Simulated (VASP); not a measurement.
# Hf (P6_3/mmc) in VASP: single point with PBE

Aim: the single point of Hf with PBE.

All numbers are computed with VASP 6.6.1; they aren't measurements. Logs are shortened: lines on timing, memory, paths and dates and some standing lists are left out, and cuts for length are marked.

## Step 1: The cell of the first run

The structure is hexagonal, space group P6_3/mmc (No. 194). The conventional cell has a = 3.197 Å, b = 3.197 Å, c = 5.058 Å, α = 90.00°, β = 90.00°, γ = 120.00°. Hf (site symmetry -6m2) has 12 Hf at 3.13 to 3.20 Å within 4.1 Å.

## Step 2: Single point, PBE

INCAR reads:

```
SYSTEM = Hf
PREC = Accurate
ENCUT = 500
EDIFF = 1E-6
ISMEAR = 1
SIGMA = 0.15
LREAL = .FALSE.
LASPH = .TRUE.
NELM = 120
ALGO = Normal
ISIF = 2
LWAVE = .FALSE.
LCHARG = .FALSE.
GGA = PE
NBANDS = 17
GGA_COMPAT = .FALSE.
```

KPOINTS reads:

```
Automatic mesh
0
G
  9 9 5
  0 0 0
```

POSCAR reads:

```
Hf
1.0
    3.1967000000      0.0000000000      0.0000000000
   -1.5983500000      2.7684234100      0.0000000000
    0.0000000000      0.0000000000      5.0578000000
Hf
2
Direct
    0.3333333339      0.6666666679      0.2500000000
    0.6666666661      0.3333333321      0.7500000000
```

Potentials or basis: VASP PAW PBE potentials, release 64 (Hf_pv).

Launch:

```bash
$ cat potpaw_PBE.64/Hf_pv/POTCAR > POTCAR
$ mpirun -np 1 vasp_std > vasp.out
```

OUTCAR:

```text
SYSTEM = Hf
   PREC = Accurate
   ENCUT = 500
   EDIFF = 1E-6
   ISMEAR = 1
   LREAL = .FALSE.
   LASPH = .TRUE.
   NELM = 120
   ISIF = 2
   GGA = PE

 ion  position               nearest neighbor table
   1  0.333  0.667  0.250-   2 3.13   2 3.13   2 3.13   2 3.13   2 3.13   2 3.13
   2  0.667  0.333  0.750-   1 3.13   1 3.13   1 3.13   1 3.13   1 3.13   1 3.13

  LATTYP: Found a hexagonal cell.
 ALAT       =     3.1967000000
 C/A-ratio  =     1.5821941377

  Lattice vectors:

 A1 = (   3.1967000000,   0.0000000000,   0.0000000000)
 A2 = (  -1.5983500000,   2.7684234100,   0.0000000000)
 A3 = (   0.0000000000,   0.0000000000,   5.0578000000)

Analysis of symmetry for initial positions (statically):
=====================================================================
 Subroutine PRICEL returns:
 Original cell was already a primitive cell.

 Routine SETGRP: Setting up the symmetry group for a
 hexagonal supercell.

 Subroutine GETGRP returns: Found 24 space group operations
 (whereof 12 operations were pure point group operations)
 out of a pool of 24 trial point group operations.

The static configuration has the point symmetry D_3d.
 The point group associated with its full space group is D_6h.

Analysis of symmetry for dynamics (positions and initial velocities):
=====================================================================
 Subroutine PRICEL returns:
 Original cell was already a primitive cell.

 Routine SETGRP: Setting up the symmetry group for a
 hexagonal supercell.

 Subroutine GETGRP returns: Found 24 space group operations
 (whereof 12 operations were pure point group operations)
 out of a pool of 24 trial point group operations.

The dynamic configuration has the point symmetry D_3d.
 The point group associated with its full space group is D_6h.

 Subroutine INISYM returns: Found 24 space group operations
 (whereof 12 operations are pure point group operations),
 and found     1 'primitive' translations

----------------------------------------------------------------------------------------

                                     Primitive cell

  volume of cell :      44.7606

  direct lattice vectors                    reciprocal lattice vectors
     3.196700000  0.000000000  0.000000000     0.312822598  0.180608211  0.000000000
    -1.598350000  2.768423410  0.000000000     0.000000000  0.361216422  0.000000000
     0.000000000  0.000000000  5.057800000     0.000000000  0.000000000  0.197714421

  length of vectors
     3.196700000  3.196700001  5.057800000     0.361216423  0.361216422  0.197714421

  position of ions in fractional coordinates (direct lattice)
     0.333333334  0.666666668  0.250000000
     0.666666666  0.333333332  0.750000000

  ion indices of the primitive-cell ions
   primitive index   ion index
                 1           1
                 2           2

----------------------------------------------------------------------------------------

 KPOINTS: Automatic mesh

Automatic generation of k-mesh.
 Grid dimensions read from file:
 generate k-points for:    9    9    5

 Generating k-lattice:

  Cartesian coordinates                     Fractional coordinates (reciprocal lattice)
     0.034758066  0.020067579  0.000000000     0.111111111 -0.000000000  0.000000000
     0.000000000  0.040135158  0.000000000     0.000000000  0.111111111  0.000000000
     0.000000000  0.000000000  0.039542884     0.000000000  0.000000000  0.200000000

  Length of vectors
     0.040135158  0.040135158  0.039542884

  Shift w.r.t. Gamma in fractional coordinates (k-lattice)
     0.000000000  0.000000000  0.000000000

 Subroutine IBZKPT returns following result:
 ===========================================

 Found     36 irreducible k-points:

 Following reciprocal coordinates:
            Coordinates               Weight
  0.000000  0.000000  0.000000      1.000000
  0.111111  0.000000  0.000000      6.000000
  0.222222  0.000000  0.000000      6.000000
  0.333333  0.000000  0.000000      6.000000
  0.444444  0.000000  0.000000      6.000000
  0.111111  0.111111  0.000000      6.000000
[... 16 lines left out ...]
  0.333333  0.222222  0.200000     24.000000
  0.333333  0.333333  0.200000      4.000000
 [... further k-points ...]
   k-points           NKPTS =     36   k-points in BZ     NKDIM =     36   number of bands    NBANDS=     17
   number of dos      NEDOS =    301   number of ions     NIONS =      2
   total plane-waves  NPLWV =  23040
   dimension x,y,z NGX =    24 NGY =   24 NGZ =   40
   dimension x,y,z NGXF=    48 NGYF=   48 NGZF=   80
   ions per type =               2
   NGX,Y,Z   is equivalent  to a cutoff of  12.48, 12.48, 13.15 a.u.
   NGXF,Y,Z  is equivalent  to a cutoff of  24.96, 24.96, 26.30 a.u.
 SYSTEM =  Hf
   PREC   = accura    normal or accurate (medium, high low for compatibility)
   ISTART =      0    job   : 0-new  1-cont  2-samecut
   ICHARG =      2    charge: 1-file 2-atom 10-const
   ISPIN  =      1    spin polarized calculation?
   LNONCOLLINEAR =      F non collinear calculations
   LSORBIT =      F    spin-orbit coupling
   LASPH  =      T    aspherical Exc in radial PAW
   ENCUT  =  500.0 eV  36.75 Ry    6.06 a.u.   5.83  5.83  9.22*2*pi/ulx,y,z
   NELM   =    120;   NELMIN=  2; NELMDL= -5     # of ELM steps
   EDIFF  = 0.1E-05   stopping-criterion for ELM
   LREAL  =      F    real-space projection
[... 7 lines left out ...]
   TEBEG  =    0.0;   TEEND  =   0.0 temperature during run
   PSTRESS=    0.0 pullay stress
   NELECT =      20.0000    total number of electrons
   NUPDOWN=      -1.0000    fix difference up-down
   EMIN   =  10.00;   EMAX   =-10.00  energy-range for DOS
   EFERMI =   0.00;   METHOD = LEGACY
   ISMEAR =     1;   SIGMA  =   0.15  broadening in eV -4-tet -1-fermi 0-gaus
   EFERMI_NEDOS =   21; number of points for ismear=-14 and -15
   IALGO  =     38    algorithm
   IMIX   =      4    mixing-type and parameters
     AMIX     =   0.40;   BMIX     =  1.00
     AMIX_MAG =   1.60;   BMIX_MAG =  1.00
  volume/ion in A,a.u.               =      22.38       151.03
  Fermi-wavevector in a.u.,A,eV,Ry     =   1.251563  2.365112 21.312311  1.566411
  Thomas-Fermi vector in A             =   2.385505
   LORBIT       =      0    0 simple, 1 ext, 2 COOP (PROOUT), +10 PAW based schemes
   GGA     = PE    functional components
   LHFCALC =     F    Hartree Fock is set to
   AEXX    =    0.0000 exact exchange contribution
   IVDW    =     0    specifies the selected vdW correction
   LEPSILON=     F    determine dielectric tensor
   LRPA    =     F    only Hartree local field effects (RPA)
 non-spin polarized calculation
 Methfessel and Paxton  Order N= 1 SIGMA  =   0.15
  energy-cutoff  :      500.00
  volume of cell :       44.76
 maximum number of plane-waves:      1158
 NGX is ok and might be reduce to    24

 number of electron      20.0000004 magnetization

 Free energy of the ion-electron system (eV)
  ---------------------------------------------------
  ext. energy  EPLUGINS =         0.00000000
  ---------------------------------------------------
  free energy    TOTEN  =       -19.85439701 eV

  energy without entropy =      -19.85705926  energy(sigma->0) =      -19.85528443

 E-fermi :   4.9551     XC(G=0): -11.2810

 val. band max:        4.8781401922   @ k =   0.0000   0.0000   0.4000
 cond. band min:       4.9646462402   @ k =   0.3333   0.2222   0.4000
 fundamental gap:      0.0865060481
 Fermi energy:         4.9551167382

 k-point     1 :       0.0000    0.0000    0.0000
  band No.  band energies     occupation
      1     -26.1670      2.00000
      2     -25.4105      2.00000
      3     -25.4105      2.00000
      4     -25.3015      2.00000
      5     -25.2828      2.00000
      6     -25.2828      2.00000
[... 9 lines left out ...]
     16       7.5501     -0.00000
     17      10.2448      0.00000

 k-point     2 :       0.1111    0.0000    0.0000
  band No.  band energies     occupation
      1     -26.1355      2.00000
      2     -25.4771      2.00000
      3     -25.4327      2.00000
      4     -25.3527      2.00000
      5     -25.3162      2.00000
      6     -25.2919      2.00000
[... 9 lines left out ...]
     16       7.2559     -0.00000
     17      10.5074      0.00000

 k-point     3 :       0.2222    0.0000    0.0000
  band No.  band energies     occupation
      1     -26.0483      2.00000
      2     -25.6458      2.00000
      3     -25.5224      2.00000
      4     -25.4863      2.00000
      5     -25.3605      2.00000
      6     -25.3171      2.00000
[... 9 lines left out ...]
     16       8.2010      0.00000
     17      10.9455      0.00000

 k-point     4 :       0.3333    0.0000    0.0000
  band No.  band energies     occupation
      1     -25.9284      2.00000
      2     -25.8374      2.00000
      3     -25.7039      2.00000
      4     -25.5441      2.00000
      5     -25.4314      2.00000
      6     -25.3480      2.00000
[... 9 lines left out ...]
     16       9.5703      0.00000
     17      11.2395      0.00000
[... 343 lines left out ...]
      1     -25.9375      2.00000
      2     -25.8455      2.00000
      3     -25.6693      2.00000
      4     -25.6253      2.00000
      5     -25.4714      2.00000
      6     -25.4271      2.00000
[... 9 lines left out ...]
     16      10.2880      0.00000
     17      11.3684      0.00000

 k-point    23 :       0.3333    0.2222    0.2000
  band No.  band energies     occupation
      1     -25.9427      2.00000
      2     -25.8668      2.00000
      3     -25.7396      2.00000
      4     -25.6122      2.00000
      5     -25.5456      2.00000
      6     -25.4722      2.00000
[... 9 lines left out ...]
     16      10.9537      0.00000
     17      11.5233      0.00000

 k-point    24 :       0.3333    0.3333    0.2000
  band No.  band energies     occupation
      1     -25.8533      2.00000
      2     -25.8533      2.00000
      3     -25.8484      2.00000
      4     -25.6240      2.00000
      5     -25.5368      2.00000
      6     -25.5368      2.00000
[... 9 lines left out ...]
     16      10.2156      0.00000
     17      11.0834      0.00000

 [... further k-points ...]

------------------------ aborting loop because EDIFF is reached ----------------------------------------

  FORCE on cell =-STRESS in cart. coord.  units (eV):
  Direction    XX          YY          ZZ          XY          YZ          ZX
  --------------------------------------------------------------------------------------
  -------------------------------------------------------------------------------------
  Total        0.1154982      0.1154982     -0.1035220      0.0000000     -0.0000000      0.0000000
  in kB        4.1341825      4.1341825     -3.7055042      0.0000000     -0.0000000      0.0000000
  external PRESSURE =       1.5209536 kB  Pullay stress =       0.0000000 kB

 VOLUME and BASIS-vectors are now :
 -----------------------------------------------------------------------------
  energy-cutoff  :      500.00
  volume of cell :       44.76
      direct lattice vectors                 reciprocal lattice vectors
     3.196700000  0.000000000  0.000000000     0.312822598  0.180608211  0.000000000
    -1.598350000  2.768423410  0.000000000     0.000000000  0.361216422  0.000000000
     0.000000000  0.000000000  5.057800000     0.000000000  0.000000000  0.197714421

 POSITION                                       TOTAL-FORCE (eV/Angst)
 -----------------------------------------------------------------------------------
     -0.00000      1.84562      1.26445        -0.000000      0.000000      0.000000
      1.59835      0.92281      3.79335         0.000000      0.000000      0.000000
 -----------------------------------------------------------------------------------
    total drift:                               -0.000000     -0.000000     -0.000000

  FREE ENERGIE OF THE ION-ELECTRON SYSTEM (eV)
  ---------------------------------------------------
  free  energy   TOTEN  =       -19.8543970121 eV

  energy  without entropy=      -19.8570592584  energy(sigma->0) =      -19.85528443
```

Wall time 31 s (1 thread of Intel Xeon 8259CL, shared host); peak memory 0.17 GiB.

Results:

- Free energy: -19.8544 eV
- Pressure: 0.2 GPa
- Band gap on the k mesh: zero (bands 10 and 11 overlap by 1.54 eV)

Stress tensor (GPa, compression positive):
```
 0.41  0.00  0.00
 0.00  0.41  0.00
 0.00  0.00 -0.37
```

Levels at points of the mesh, in eV from the Fermi level:
```
           k point  band 8  band 9  band 10  band 11  band 12  band 13
(0.00, 0.00, 0.00)   -3.74    0.60     1.15     1.15     1.42     1.97
```

Caveat: spin-orbit coupling is left out, which moves the levels of the heavy elements.

The gap in the log of VASP goes by the Fermi energy; the results here count the filled bands.